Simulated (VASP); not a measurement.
# Fe: single point with LDA

The system is Fe.

```xyz
2
Lattice="2.4707 0.0000 0.0000 -1.2353 2.1397 0.0000 0.0000 0.0000 3.9046" Properties=species:S:1:pos:R:3 pbc="T T T"
Fe    0.0000    1.4265    0.9762
Fe    1.2353    0.7132    2.9285
```

This isn't the form of Fe at room conditions, which is bcc.

| Property | Result |
| --- | --- |
| Program | VASP 6.6.1 |
| Task | single point |
| Functional | LDA |
| Potentials or basis | VASP PAW LDA potentials, release 64 (Fe) |
| Cutoff | 520 eV |
| k mesh | 17 × 17 × 9 |
| Occupations | fermi-dirac, width 0.1 eV |
| Spin | no spin polarisation |

```yaml
Pressure: -22.5 GPa
Band_gap_on_the_k_mesh: zero (bands 8 and 9 overlap by 1.85 eV)
```

Stress tensor (GPa, compression positive):
```
-22.25   0.00   0.00
  0.00 -22.25   0.00
  0.00   0.00 -23.09
```

Levels at points of the mesh, in eV from the Fermi level:
```
           k point  band 4  band 5  band 6  band 7  band 8  band 9  band 10  band 11  band 12  band 13
(0.00, 0.00, 0.00)   -1.63   -1.51   -1.17   -1.17   -0.83   -0.83     0.61     0.71     0.71     8.66
```

Run time: 53 s on 1 thread of Intel Xeon 8259CL (shared host), peak memory 0.15 GiB.

Caveat: the cell stands under tension; the run has no spin polarisation. Spin polarisation is off, so any magnetic state and its effect on volume and gap are missing.
